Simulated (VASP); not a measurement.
Set up this calculation in VASP 6.6.1, as the native input.

```
Task                   : single point
Functional             : LDA
Potentials or basis    : VASP PAW LDA potentials, release 64 (Re)
Cutoff                 : 600 eV
k mesh                 : 17 × 17 × 17
Occupations            : fermi-dirac, width 0.1 eV
Spin                   : no spin polarisation
Dipole correction      : no
Further INCAR settings : ALGO = Normal; EDIFF = 1e-06; NBANDS = 10
```

The structure of Re lies in POSCAR:

```
Re
1.0
    0.0000000000      1.9382612081      1.9382612081
    1.9382612081      0.0000000000      1.9382612081
    1.9382612081      1.9382612081      0.0000000000
Re
1
Direct
    0.0000000000      0.0000000000      0.0000000000
```

This isn't the form of Re at room conditions, which is hcp.

One way to write it, as run:

INCAR

```
PREC = Accurate
ENCUT = 600
EDIFF = 1E-6
ISMEAR = -1
SIGMA = 0.1
LREAL = F
LASPH = T
NELM = 120
ALGO = Normal
ISIF = 2
LWAVE = F
LCHARG = F
GGA = CA
NBANDS = 10
GGA_COMPAT = F
```

KPOINTS

```
Automatic mesh
0
Gamma
  17 17 17
```

Potentials or basis: VASP PAW LDA potentials, release 64 (Re).

Run with:

```console
$ cat potpaw_LDA.64/Re/POTCAR > POTCAR
$ mpirun -np 1 vasp_std > vasp.out
```

It gave:

```json
{
 "Pressure": "-3.4 GPa",
 "Band gap on the k mesh": "zero (an odd number of electrons rules out a gap without spin polarisation)"
}
```

Caveat: the cell stands under tension; spin-orbit coupling is left out, which moves the levels of the heavy elements.

Run time: 16 s on 1 thread of Intel Xeon 8481C, on a shared host, peak memory 0.16 GiB.
